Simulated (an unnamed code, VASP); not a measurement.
Al3Ga3N2: VASP beside the unnamed code

```xyz
8
Lattice="5.4629 0.0000 0.0000 0.0000 5.4629 0.0000 0.0000 0.0000 5.2208" Properties=species:S:1:pos:R:3 pbc="T T T"
Al    2.7314    2.7314    0.0000
Al    0.0000    2.7314    0.0000
Al    2.7314    0.0000    0.0000
Ga    0.0000    2.7314    2.6104
Ga    2.7314    0.0000    2.6104
Ga    0.0000    0.0000    0.0000
N     2.7314    2.7314    3.2123
N     2.7314    2.7314    2.0084
```

Alike in both runs: functional PBE; k mesh 4 × 4 × 3; occupations gaussian, width 0.2 eV; no spin polarisation.

The unnamed code relaxed the structure, and its values are those at the end. VASP's run is a single point on that final structure, the one shown.

```csv
,VASP,unnamed code
version,VASP 6.6.1,unnamed code
potentials or method,"VASP PAW PBE potentials, release 64 (Al, Ga_d, N)","scalar-relativistic, plane waves, PAW"
plane-wave cutoff (eV),600,420
valence electrons in the cell,58,58
```

|  | VASP | unnamed code | unnamed code less VASP |
| --- | --- | --- | --- |
| gap on the k mesh at the Fermi level (eV) | none | none | - |
| pressure (GPa) | 0.0 | -0.1 | -0.07 |
| rms of the force components (eV/Å) | 0.098 | 0.012 | -0.0857 |

A gap of «none» marks a metal or a gap that the smearing closes. The functional is the same, so the differences come from potentials, cutoffs and numerics.

The k mesh is coarse, so the values compare programs but aren't converged. Noted on VASP's run: the standard files for N, O and F lose accuracy on very short bonds.

How long it took:

- unnamed code: 76 s of wall time on 1 thread of an Intel Xeon at 2.5 GHz (Skylake/Cascade Lake), started by `dft run input.yaml --threads 1 --pin off --max-ram 2560MiB --backend cpu --events-out ev --progress --plain --runs-dir out`.

Each time is that of a single run on a shared host, so it is rough. The unnamed code's time covers its whole relaxation, of 9 steps. The unnamed code was a development build.
